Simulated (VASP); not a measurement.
# Rh in VASP: further runs

The runs below take Rh through single point, relaxation of cell and atoms, with PBE0, PBE-based screened hybrid with 25 % exact exchange, PBEsol.

Program: VASP 6.6.1. These are calculated values, not measurements. Logs are shortened: lines on timing, memory, paths and dates and some standing lists are left out, and cuts for length are marked.

## Step 1: The cell of the first run

Symmetry: Fm-3m, No. 225, cubic system. Conventional cell: a = 3.842 Å, b = 3.842 Å, c = 3.842 Å, α = 90.00°, β = 90.00°, γ = 90.00°. Rh (site symmetry m-3m) has 12 Rh at 2.72 Å within 3.6 Å.

## Step 2: Single point, PBE0, collinear spin, zero start

File POSCAR:

```
Rh
1.0
    0.0000000000      1.9208504206      1.9208504206
    1.9208504206      0.0000000000      1.9208504206
    1.9208504206      1.9208504206      0.0000000000
Rh
1
Direct
    0.0000000000      0.0000000000      0.0000000000
```

File INCAR.step1:

```
PREC = Accurate
ENCUT = 520
EDIFF = 1E-5
ISMEAR = 1
SIGMA = 0.15
LREAL = False
LASPH = True
NELM = 150
ALGO = Normal
ISIF = 2
LWAVE = True
LCHARG = False
ISPIN = 2
MAGMOM = 0
LORBIT = 11
LMAXMIX = 4
GGA = PE
NBANDS = 18
```

File INCAR.step2:

```
PREC = Accurate
ENCUT = 520
EDIFF = 1E-6
ISMEAR = 1
SIGMA = 0.15
LREAL = False
LASPH = True
NELM = 150
ALGO = Normal
ISIF = 2
LWAVE = False
LCHARG = False
ISPIN = 2
MAGMOM = 0
LORBIT = 11
LMAXMIX = 4
GGA = PE
LHFCALC = True
AEXX = 0.25
PRECFOCK = Normal
ISTART = 1
NBANDS = 18
```

File KPOINTS:

```
Automatic mesh
0
Gamma
  7 7 7
```

Potentials or basis: VASP PAW PBE potentials, release 64 (Rh_pv).

Run with:

```
$ cat potpaw_PBE.64/Rh_pv/POTCAR > POTCAR
$ cp INCAR.step1 INCAR
$ mpirun -np 1 vasp_std > vasp.out
$ cp INCAR.step2 INCAR
$ mpirun -np 1 vasp_std > vasp.out
```

OUTCAR:

```text
PREC = Accurate
   ENCUT = 520
   EDIFF = 1E-6
   ISMEAR = 1
   LREAL = False
   LASPH = True
   NELM = 150
   ISIF = 2
   ISPIN = 2
   LORBIT = 11
   GGA = PE
   LHFCALC = True
   AEXX = 0.25
   PRECFOCK = Normal
   ISTART = 1

 ion  position               nearest neighbor table
   1  0.000  0.000  0.000-

  LATTYP: Found a face centered cubic cell.
 ALAT       =     3.8417008412

  Lattice vectors:

 A1 = (   0.0000000000,   1.9208504206,   1.9208504206)
 A2 = (   1.9208504206,   0.0000000000,   1.9208504206)
 A3 = (   1.9208504206,   1.9208504206,   0.0000000000)

Analysis of symmetry for initial positions (statically):
=====================================================================
 Subroutine PRICEL returns:
 Original cell was already a primitive cell.

 Routine SETGRP: Setting up the symmetry group for a
 face centered cubic supercell.

 Subroutine GETGRP returns: Found 48 space group operations
 (whereof 48 operations were pure point group operations)
 out of a pool of 48 trial point group operations.

The static configuration has the point symmetry O_h .

Analysis of symmetry for dynamics (positions and initial velocities):
=====================================================================
 Subroutine PRICEL returns:
 Original cell was already a primitive cell.

 Routine SETGRP: Setting up the symmetry group for a
 face centered cubic supercell.

 Subroutine GETGRP returns: Found 48 space group operations
 (whereof 48 operations were pure point group operations)
 out of a pool of 48 trial point group operations.

The dynamic configuration has the point symmetry O_h .

Analysis of structural, dynamic, and magnetic symmetry:
=====================================================================
 Subroutine PRICEL returns:
 Original cell was already a primitive cell.

 Routine SETGRP: Setting up the symmetry group for a
 face centered cubic supercell.

 Subroutine GETGRP returns: Found 48 space group operations
 (whereof 48 operations were pure point group operations)
 out of a pool of 48 trial point group operations.

The overall configuration has the point symmetry O_h .

 Subroutine INISYM returns: Found 48 space group operations
[... 109 lines left out ...]
     AMIX     =   0.40;   BMIX     =  1.00
     AMIX_MAG =   1.60;   BMIX_MAG =  1.00
  volume/ion in A,a.u.               =      14.17        95.65
  Fermi-wavevector in a.u.,A,eV,Ry     =   1.668278  3.152588 37.867066  2.783151
  Thomas-Fermi vector in A             =   2.754153
   LORBIT       =     11    0 simple, 1 ext, 2 COOP (PROOUT), +10 PAW based schemes
   GGA     = PE    functional components
   LHFCALC =     T    Hartree Fock is set to
   PRECFOCK=normal    Normal, Fast or Accurate (Low or Medium for compatibility)
   ENCUT4O =  -1.0   cutoff for four orbital integrals eV
   NKREDX  =     1    reduce k-point grid by
   NKREDY  =     1    reduce k-point grid by
   NKREDZ  =     1    reduce k-point grid by
   AEXX    =    0.2500 exact exchange contribution
   HFSCREEN=    0.0000 screening length (either q_TF or 0.3 A-1)
   HFSCREENC=   0.0000 screening length for correlation (either q_TF or 0.3 A-1)
   ENCUTFOCK=  -1.0 apply spherical cutoff to Coloumb kernel
   IVDW    =     0    specifies the selected vdW correction
   LEPSILON=     F    determine dielectric tensor
   LRPA    =     F    only Hartree local field effects (RPA)
 spin polarized calculation
 Methfessel and Paxton  Order N= 1 SIGMA  =   0.15
  energy-cutoff  :      520.00
  volume of cell :       14.17
 maximum number of plane-waves:       388
  NGX = 16; NGY = 16; NGZ = 16

 number of electron      15.0000001 magnetization      -0.0000004

 number of electron      15.0000001 magnetization       0.0089907

 Free energy of the ion-electron system (eV)
  ---------------------------------------------------
  ext. energy  EPLUGINS =         0.00000000
  ---------------------------------------------------
  free energy    TOTEN  =        -9.37608949 eV

  energy without entropy =       -9.37573138  energy(sigma->0) =       -9.37597012

 E-fermi :  10.8000     XC(G=0): -10.8221

 val. band max:       10.7997016871   @ k =   0.4286   0.4286   0.0000
 cond. band min:      11.1609288514   @ k =   0.4286   0.4286   0.0000
 fundamental gap:      0.3612271642
 Fermi energy:        10.8000106736

 spin component 1

 k-point     1 :       0.0000    0.0000    0.0000
  band No.  band energies     occupation
      1     -38.8502      1.00000
      2     -38.8502      1.00000
      3     -38.8502      1.00000
      4       2.0160      1.00000
      5       7.0068      1.00000
      6       7.0068      1.00000
[... 396 lines left out ...]
      4       4.7899      1.00000
      5       5.7902      1.00000
      6       7.0521      1.00000
[... 10 lines left out ...]
     17      46.2438      0.00000
     18      49.2008      0.00000
 Fermi energy:        10.8000106736

 spin component 2

 k-point     1 :       0.0000    0.0000    0.0000
  band No.  band energies     occupation
      1     -38.8379      1.00000
      2     -38.8379      1.00000
      3     -38.8379      1.00000
      4       2.0140      1.00000
      5       7.0074      1.00000
      6       7.0074      1.00000
[... 397 lines left out ...]
      5       5.7920      1.00000
      6       7.0520      1.00000
[... 10 lines left out ...]
     17      46.2444      0.00000
     18      49.2039      0.00000

------------------------ aborting loop because EDIFF is reached ----------------------------------------

  FORCE on cell =-STRESS in cart. coord.  units (eV):
  Direction    XX          YY          ZZ          XY          YZ          ZX
  --------------------------------------------------------------------------------------
  -------------------------------------------------------------------------------------
  Total       -1.1949383     -1.1949383     -1.1949383      0.0000000     -0.0000000      0.0000000
  in kB     -135.0658070   -135.0658070   -135.0658070      0.0000000     -0.0000000      0.0000000
  external PRESSURE =    -135.0658070 kB  Pullay stress =       0.0000000 kB

 VOLUME and BASIS-vectors are now :
 -----------------------------------------------------------------------------
  energy-cutoff  :      520.00
  volume of cell :       14.17
      direct lattice vectors                 reciprocal lattice vectors
     0.000000000  1.920850421  1.920850421    -0.260301372  0.260301372  0.260301372
     1.920850421  0.000000000  1.920850421     0.260301372 -0.260301372  0.260301372
     1.920850421  1.920850421  0.000000000     0.260301372  0.260301372 -0.260301372

 POSITION                                       TOTAL-FORCE (eV/Angst)
 -----------------------------------------------------------------------------------
      0.00000      0.00000      0.00000         0.000000      0.000000     -0.000000
 -----------------------------------------------------------------------------------
    total drift:                               -0.000000      0.000000     -0.000000

  FREE ENERGIE OF THE ION-ELECTRON SYSTEM (eV)
  ---------------------------------------------------
  free  energy   TOTEN  =        -9.3760894946 eV

  energy  without entropy=       -9.3757313849  energy(sigma->0) =       -9.37597012

 total charge

# of ion       s       p       d       tot
------------------------------------------
    1        0.396   6.270   7.096  13.762

 magnetization (x)

# of ion       s       p       d       tot
------------------------------------------
    1       -0.000  -0.000   0.010   0.009
```

OUTCAR.step1:

```text
PREC = Accurate
   ENCUT = 520
   EDIFF = 1E-5
   ISMEAR = 1
   LREAL = False
   LASPH = True
   NELM = 150
   ISIF = 2
   ISPIN = 2
   LORBIT = 11
[... 1072 lines left out ...]
    total drift:                                0.000000     -0.000000     -0.000000

  FREE ENERGIE OF THE ION-ELECTRON SYSTEM (eV)
  ---------------------------------------------------
  free  energy   TOTEN  =        -7.3151035930 eV

  energy  without entropy=       -7.3155260112  energy(sigma->0) =       -7.31524440

 total charge

# of ion       s       p       d       tot
------------------------------------------
    1        0.401   6.282   7.048  13.732

 magnetization (x)

# of ion       s       p       d       tot
------------------------------------------
    1       -0.000  -0.000   0.000   0.000
```

Wall time 52 min (1 thread of Intel Xeon Platinum 8488C (Sapphire Rapids), shared host); peak memory 0.15 GiB.

Results:

```yaml
Free_energy: -9.3761 eV
Pressure: -13.5 GPa
Net_moment: 0.01 μB per cell
Valence_electrons_inside_the_program's_atomic_spheres: Rh 13.76
```

Caveat: the k points lie up to 0.40 Å⁻¹ apart; no moment was typed at the start, so none could form; the PAW data sets were made with another functional, which shifts forces and pressure a little.

## Step 3: Relaxation of cell and atoms, PBE-based screened hybrid with 25 % exact exchange

This run uses another cell than the first one, of 13.67 Å³/atom.

File POSCAR:

```
Rh
1.0
    0.0000000000      1.8978500000      1.8978500000
    1.8978500000      0.0000000000      1.8978500000
    1.8978500000      1.8978500000      0.0000000000
Rh
1
Direct
    0.0000000000      0.0000000000      0.0000000000
```

File INCAR.step1:

```
SYSTEM = Rh
PREC = Accurate
ENCUT = 500
EDIFF = 1E-5
ISMEAR = -1
SIGMA = 0.05
LREAL = .False.
LASPH = .True.
NELM = 120
ALGO = Normal
LWAVE = .True.
LCHARG = .False.
GGA = PE
NBANDS = 14
GGA_COMPAT = .False.
IBRION = 2
ISIF = 3
EDIFFG = -0.005
NELMIN = 4
NSW = 100
```

File INCAR.step2:

```
SYSTEM = Rh
PREC = Accurate
ENCUT = 500
EDIFF = 1E-7
ISMEAR = -1
SIGMA = 0.05
LREAL = .False.
LASPH = .True.
NELM = 120
ALGO = Normal
ISIF = 3
LWAVE = .False.
LCHARG = .False.
GGA = PE
LHFCALC = .True.
AEXX = 0.25
HFSCREEN = 0.3
PRECFOCK = Normal
IBRION = 2
NSW = 60
EDIFFG = -0.01
ISTART = 1
GGA_COMPAT = .False.
NELMIN = 4
```

File KPOINTS:

```
regular mesh
0
Gamma
  6 6 6
  0 0 0
```

Potentials or basis: VASP PAW PBE potentials, release 64 (Rh_pv).

Run with:

```
$ cat potpaw_PBE.64/Rh_pv/POTCAR > POTCAR
$ cp INCAR.step1 INCAR
$ mpirun -np 1 vasp_std > vasp.out
$ cp INCAR.step2 INCAR
$ mpirun -np 1 vasp_std > vasp.out
```

Run time: 40 min. Hardware: 1 thread of AMD EPYC 7R13 (Zen 3), shared host; peak memory 0.21 GiB.

Results (log left out):

* Free energy: -8.1075 eV
* Relaxed volume: 13.63 Å³/atom
* Relaxed cell: a = 2.681 Å, b = 2.681 Å, c = 2.681 Å, α = 60.00°, β = 60.00°, γ = 60.00°
* Space group after relaxing (to 0.1 Å): Fm-3m (No. 225)
* Energy gained by relaxing: 0.1 meV/atom
* Ionic steps: 3
* Pressure after relaxing: 0.0 GPa
* Band gap on the k mesh: zero (an odd number of electrons rules out a gap without spin polarisation)

The path:
```tsv
step	energy change (eV)	largest force (eV/Å)	pressure (GPa)	volume (Å³)
1	0.0000	0.0000	-0.94	13.67
2	0.0007	0.0000	2.38	13.51
3	-0.0001	0.0000	0.04	13.63
```

Final structure:
```
Rh
1.0
     0.00000    1.89575    1.89575
     1.89575    0.00000    1.89575
     1.89575    1.89575    0.00000
Rh
1
Direct
  0.00000 0.00000 0.00000
```

Levels at points of the mesh, in eV from the Fermi level:
| k point | band 5 | band 6 | band 7 | band 8 | band 9 | band 10 |
| --- | --- | --- | --- | --- | --- | --- |
| (0.00, 0.00, 0.00) | -3.38 | -3.38 | -3.38 | -1.25 | -1.25 | 17.28 |
| (0.50, 0.00, 0.00) | -3.61 | -3.61 | 0.82 | 0.82 | 1.14 | 10.02 |
| (0.50, 0.50, 0.00) | -6.59 | 0.53 | 1.40 | 1.40 | 3.91 | 13.76 |

Caveat: the k points lie up to 0.48 Å⁻¹ apart in the final cell, too coarse for converged energies and pressures of a metal; the PAW data sets were made with another functional, which shifts forces and pressure a little.

(Part 1 of 2 ends here.)

The gap in the log of VASP goes by the Fermi energy; the results here count the filled bands.